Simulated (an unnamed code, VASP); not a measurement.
**One calculation of Zr, two programs**

```xyz
1
Lattice="2.9407 0.0000 0.0000 0.0000 2.9407 0.0000 0.0000 0.0000 2.9407" Properties=species:S:1:pos:R:3 pbc="T T T"
Zr    0.0000    0.0000    0.0000
```

Alike in both runs: task single point; functional LDA; k mesh 13 × 13 × 13; occupations fermi-dirac, width 0.1 eV; no spin polarisation.

|  | VASP | unnamed code |
| --- | --- | --- |
| version | VASP 6.6.1 | unnamed code |
| potentials or method | VASP PAW LDA potentials, release 64 (Zr_sv), cutoff 520 eV | plane waves (420 eV) with PAW, scalar-relativistic |
| valence electrons in the cell | 12 | 12 |

VASP gave:

- pressure (GPa): -6.8

What did the unnamed code give for the same quantities?

Pressure (GPa): -6.9.

LDA's correlation is that of Perdew and Zunger in VASP and of Perdew and Wang (1992) in the unnamed code.

Time and hardware:

|  | VASP | unnamed code |
| --- | --- | --- |
| wall time | not given | 0.72 s |
| run on | 1 core | 2 threads |
| processor | AMD EPYC 7R13 (Zen 3) | Arm Neoverse V1 |
| launch command | `mpirun -np 1 vasp_std > vasp.out` | not recorded |

Each time is that of a single run on a host shared with other jobs, which can slow it. A run may also have computed things that aren't shown. The unnamed code was a development build. These times show the scale of the cost.
